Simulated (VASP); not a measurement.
# Tl (P6_3/mmc) in VASP: electric field gradients with PBE

Aim: the electric field gradients of Tl with PBE.

Program: VASP 6.6.1. These are calculated values, not measurements. Logs are shortened: lines on timing, memory, paths and dates and some standing lists are left out, and cuts for length are marked.

## (1) The cell of the first run

The structure is hexagonal, space group P6_3/mmc (No. 194). The conventional cell has a = 3.456 Å, b = 3.456 Å, c = 5.525 Å, α = 90.00°, β = 90.00°, γ = 120.00°. Within 4.5 Å of Tl (site symmetry -6m2) lie 12 Tl at 3.41 to 3.46 Å.

## (2) Electric field gradients, PBE, non-collinear spin, zero start, spin-orbit coupling

The input, INCAR:

```
PREC     = Accurate       # precision mode
ENCUT    = 520            # plane-wave cutoff, eV
EDIFF    = 1E-8           # SCF threshold, eV
ISMEAR   = 1              # smearing method
SIGMA    = 0.01           # smearing width, eV
LREAL    = F              # projectors in reciprocal space
LASPH    = T              # aspherical terms in the spheres
NELM     = 150            # most SCF steps
ALGO     = Fast           # electronic algorithm
ISIF     = 2              # what is computed and relaxed
LWAVE    = F              # write WAVECAR
LCHARG   = F              # write CHGCAR
MAGMOM   = 0 0 0 0 0 0    # initial moments
LORBIT   = 11             # projections on sites
LSORBIT  = T              # spin-orbit coupling
GGA_COMPAT= F            
LORBMOM  = T            
GGA      = PE             # functional
LEFG     = T            
NBANDS   = 38             # bands
```

The input, KPOINTS:

```
regular mesh
0
Gamma
  9 9 5
```

The input, POSCAR:

```
Tl
1.0
    3.4560000000      0.0000000000      0.0000000000
   -1.7280000000      2.9929837955      0.0000000000
    0.0000000000      0.0000000000      5.5250000000
Tl
2
Direct
    0.6666666667      0.3333333333      0.7500000000
    0.3333333333      0.6666666667      0.2500000000
```

Potentials or basis: VASP PAW PBE potentials, release 64 (Tl_d).

Command:

```sh
$ cat potpaw_PBE.64/Tl_d/POTCAR > POTCAR
$ mpirun -np 1 vasp_ncl > vasp.out
```

OUTCAR:

```text
PREC = Accurate
   ENCUT = 520
   EDIFF = 1E-8
   ISMEAR = 1
   LREAL = F
   LASPH = T
   NELM = 150
   ISIF = 2
   LORBIT = 11
   LSORBIT = T
   GGA = PE

 ion  position               nearest neighbor table
   1  0.667  0.333  0.750-   2 3.41   2 3.41   2 3.41   2 3.41   2 3.41   2 3.41
   2  0.333  0.667  0.250-   1 3.41   1 3.41   1 3.41   1 3.41   1 3.41   1 3.41

  LATTYP: Found a hexagonal cell.
 ALAT       =     3.4560000000
 C/A-ratio  =     1.5986689815

  Lattice vectors:

 A1 = (   3.4560000000,   0.0000000000,   0.0000000000)
 A2 = (  -1.7280000000,   2.9929837955,   0.0000000000)
 A3 = (   0.0000000000,   0.0000000000,   5.5250000000)

Analysis of symmetry for initial positions (statically):
=====================================================================
 Subroutine PRICEL returns:
 Original cell was already a primitive cell.

 Routine SETGRP: Setting up the symmetry group for a
 hexagonal supercell.

 Subroutine GETGRP returns: Found 24 space group operations
 (whereof 12 operations were pure point group operations)
 out of a pool of 24 trial point group operations.

The static configuration has the point symmetry D_3d.
 The point group associated with its full space group is D_6h.

Analysis of symmetry for dynamics (positions and initial velocities):
=====================================================================
 Subroutine PRICEL returns:
 Original cell was already a primitive cell.

 Routine SETGRP: Setting up the symmetry group for a
 hexagonal supercell.

 Subroutine GETGRP returns: Found 24 space group operations
 (whereof 12 operations were pure point group operations)
 out of a pool of 24 trial point group operations.

The dynamic configuration has the point symmetry D_3d.
 The point group associated with its full space group is D_6h.

Analysis of structural, dynamic, and magnetic symmetry:
=====================================================================
 Subroutine PRICEL returns:
 Original cell was already a primitive cell.

 Routine SETGRP: Setting up the symmetry group for a
 hexagonal supercell.

 Subroutine GETGRP returns: Found 24 space group operations
 (whereof 12 operations were pure point group operations)
 out of a pool of 24 trial point group operations.

The overall configuration has the point symmetry D_3d.
 The point group associated with its full space group is D_6h.

 Subroutine INISYM returns: Found 24 space group operations
 (whereof 12 operations are pure point group operations),
 and found     1 'primitive' translations

----------------------------------------------------------------------------------------

                                     Primitive cell

  volume of cell :      57.1492

  direct lattice vectors                    reciprocal lattice vectors
     3.456000000  0.000000000  0.000000000     0.289351852  0.167057370  0.000000000
    -1.728000000  2.992983795  0.000000000     0.000000000  0.334114739  0.000000000
     0.000000000  0.000000000  5.525000000     0.000000000  0.000000000  0.180995475

  length of vectors
     3.456000000  3.456000000  5.525000000     0.334114739  0.334114739  0.180995475

  position of ions in fractional coordinates (direct lattice)
     0.666666667  0.333333333  0.750000000
     0.333333333  0.666666667  0.250000000

  ion indices of the primitive-cell ions
   primitive index   ion index
                 1           1
                 2           2

----------------------------------------------------------------------------------------

 KPOINTS: regular mesh

Automatic generation of k-mesh.
 Grid dimensions read from file:
 generate k-points for:    9    9    5
[... 1119 lines left out ...]
  in kB       27.1963640     27.1963640     35.1709130      0.0000000      0.0000000     -0.0000000
  external PRESSURE =      29.8545470 kB  Pullay stress =       0.0000000 kB

 VOLUME and BASIS-vectors are now :
 -----------------------------------------------------------------------------
  energy-cutoff  :      520.00
  volume of cell :       57.15
      direct lattice vectors                 reciprocal lattice vectors
     3.456000000  0.000000000  0.000000000     0.289351852  0.167057370  0.000000000
    -1.728000000  2.992983795  0.000000000     0.000000000  0.334114739  0.000000000
     0.000000000  0.000000000  5.525000000     0.000000000  0.000000000  0.180995475

 POSITION                                       TOTAL-FORCE (eV/Angst)
 -----------------------------------------------------------------------------------
      1.72800      0.99766      4.14375        -0.000000     -0.000000      0.000000
     -0.00000      1.99532      1.38125         0.000000      0.000000      0.000000
 -----------------------------------------------------------------------------------
    total drift:                               -0.000000      0.000000     -0.000000

  FREE ENERGIE OF THE ION-ELECTRON SYSTEM (eV)
  ---------------------------------------------------
  free  energy   TOTEN  =        -4.9649736175 eV

  energy  without entropy=       -4.9649093648  energy(sigma->0) =       -4.96495220

 Electric field gradients (V/A^2)
---------------------------------------------------------------------
 ion       V_xx      V_yy      V_zz      V_xy      V_xz      V_yz
---------------------------------------------------------------------
   1       8.686     8.686   -17.372    -0.000    -0.000     0.000
   2       8.686     8.686   -17.372    -0.000     0.000    -0.000
---------------------------------------------------------------------

 Electric field gradients after diagonalization (V/A^2)
 (convention: |V_zz| > |V_xx| > |V_yy|)
----------------------------------------------------------------------
 ion       V_xx      V_yy      V_zz     asymmetry (V_yy - V_xx)/ V_zz
----------------------------------------------------------------------
   1       8.686     8.686   -17.372       0.000
   2       8.686     8.686   -17.372       0.000
----------------------------------------------------------------------

           NMR quadrupolar parameters

 Cq : quadrupolar parameter    Cq=e*Q*V_zz/h
 eta: asymmetry parameters     (V_yy - V_xx)/ V_zz
 Q  : nuclear electric quadrupole moment in mb (millibarn)
----------------------------------------------------------------------
 ion       Cq(MHz)       eta       Q (mb)
----------------------------------------------------------------------
   1      -0.042       0.000       1.000
   2      -0.042       0.000       1.000
----------------------------------------------------------------------

 orbital moment (x)

 # of ion     p       d       tot
 ----------------------------------------
  1         0.000  -0.000  -0.000
  2         0.000   0.000   0.000
 ----------------------------------------
            0.000   0.000   0.000

 orbital moment (y)

 # of ion     p       d       tot
 ----------------------------------------
  1         0.000   0.000   0.000
  2        -0.000  -0.000  -0.000
 ----------------------------------------
            0.000  -0.000   0.000

 orbital moment (z)

 # of ion     p       d       tot
 ----------------------------------------
  1         0.000   0.000   0.000
  2         0.000   0.000   0.000
 ----------------------------------------
            0.000   0.000   0.000

 Spin-Orbit-Coupling matrix elements

 Ion:    1  E_soc:     -0.6207681
 l=   1
     0.0000000    -0.0548822    -0.0533642
    -0.0548822     0.0000000    -0.0548822
    -0.0533642    -0.0548822     0.0000000
 l=   2
     0.0000000    -0.0098242     0.0000000    -0.0098242    -0.0394078
    -0.0098242     0.0000000    -0.0293378    -0.0098755    -0.0098242
     0.0000000    -0.0293378     0.0000000    -0.0293378     0.0000000
    -0.0098242    -0.0098755    -0.0293378     0.0000000    -0.0098242
    -0.0394078    -0.0098242     0.0000000    -0.0098242     0.0000000
 l=   3
     0.0000000     0.0000000     0.0000000     0.0000000     0.0000000     0.0000000     0.0000000
     0.0000000     0.0000000     0.0000000     0.0000000     0.0000000     0.0000000     0.0000000
     0.0000000     0.0000000     0.0000000     0.0000000     0.0000000     0.0000000     0.0000000
     0.0000000     0.0000000     0.0000000     0.0000000     0.0000000     0.0000000     0.0000000
     0.0000000     0.0000000     0.0000000     0.0000000     0.0000000     0.0000000     0.0000000
     0.0000000     0.0000000     0.0000000     0.0000000     0.0000000     0.0000000     0.0000000
     0.0000000     0.0000000     0.0000000     0.0000000     0.0000000     0.0000000     0.0000000

 Ion:    2  E_soc:     -0.6207681
 l=   1
     0.0000000    -0.0548822    -0.0533642
    -0.0548822     0.0000000    -0.0548822
    -0.0533642    -0.0548822     0.0000000
 l=   2
     0.0000000    -0.0098242     0.0000000    -0.0098242    -0.0394078
    -0.0098242     0.0000000    -0.0293378    -0.0098755    -0.0098242
     0.0000000    -0.0293378     0.0000000    -0.0293378     0.0000000
    -0.0098242    -0.0098755    -0.0293378     0.0000000    -0.0098242
    -0.0394078    -0.0098242     0.0000000    -0.0098242     0.0000000
 l=   3
     0.0000000     0.0000000     0.0000000     0.0000000     0.0000000     0.0000000     0.0000000
     0.0000000     0.0000000     0.0000000     0.0000000     0.0000000     0.0000000     0.0000000
     0.0000000     0.0000000     0.0000000     0.0000000     0.0000000     0.0000000     0.0000000
     0.0000000     0.0000000     0.0000000     0.0000000     0.0000000     0.0000000     0.0000000
     0.0000000     0.0000000     0.0000000     0.0000000     0.0000000     0.0000000     0.0000000
     0.0000000     0.0000000     0.0000000     0.0000000     0.0000000     0.0000000     0.0000000
     0.0000000     0.0000000     0.0000000     0.0000000     0.0000000     0.0000000     0.0000000

 total charge

# of ion       s       p       d       tot
------------------------------------------
    1        1.184   0.402   9.638  11.225
    2        1.184   0.402   9.638  11.225
--------------------------------------------------
tot          2.368   0.805  19.277  22.450

 magnetization (x)

# of ion       s       p       d       tot
------------------------------------------
    1        0.000  -0.000   0.000  -0.000
    2        0.000  -0.000   0.000  -0.000
--------------------------------------------------
tot          0.000  -0.000   0.000  -0.000

 magnetization (y)

# of ion       s       p       d       tot
------------------------------------------
    1        0.000   0.000  -0.000  -0.000
    2        0.000   0.000  -0.000  -0.000
--------------------------------------------------
tot          0.000   0.000  -0.000  -0.000

 magnetization (z)

# of ion       s       p       d       tot
------------------------------------------
    1        0.000   0.000   0.000   0.000
    2        0.000   0.000   0.000   0.000
--------------------------------------------------
tot          0.000   0.000   0.000   0.000
```

It took 4.3 min on 1 thread of Intel Xeon Platinum 8259CL at 2.50GHz (Skylake/Cascade Lake), shared host; peak memory 0.36 GiB.

What came out:

| Quantity | Value |
| --- | --- |
| Free energy | -4.9650 eV |
| Pressure | 3.0 GPa |
| Net moment | 0.00 μB per cell |
| Largest electric field gradient by atom | Tl -17.4 V/Å² |
| Valence electrons inside the program's atomic spheres | Tl 11.22 |

Stress tensor (GPa, compression positive):
```
2.72 0.00 0.00
0.00 2.72 0.00
0.00 0.00 3.52
```

Moments on the atoms (μB; x, y, z):
```
Tl  0.00 0.00 0.00
Tl  0.00 0.00 0.00
```

Electric field gradients, principal values (V/Å²):
| atom | least | middle | greatest (by size) |
| --- | --- | --- | --- |
| 1 Tl | 8.686 | 8.686 | -17.372 |
| 2 Tl | 8.686 | 8.686 | -17.372 |

Caveat: without QUAD_EFG the Cq values of the log hold for a quadrupole moment of 1 mb, not for the nuclei.
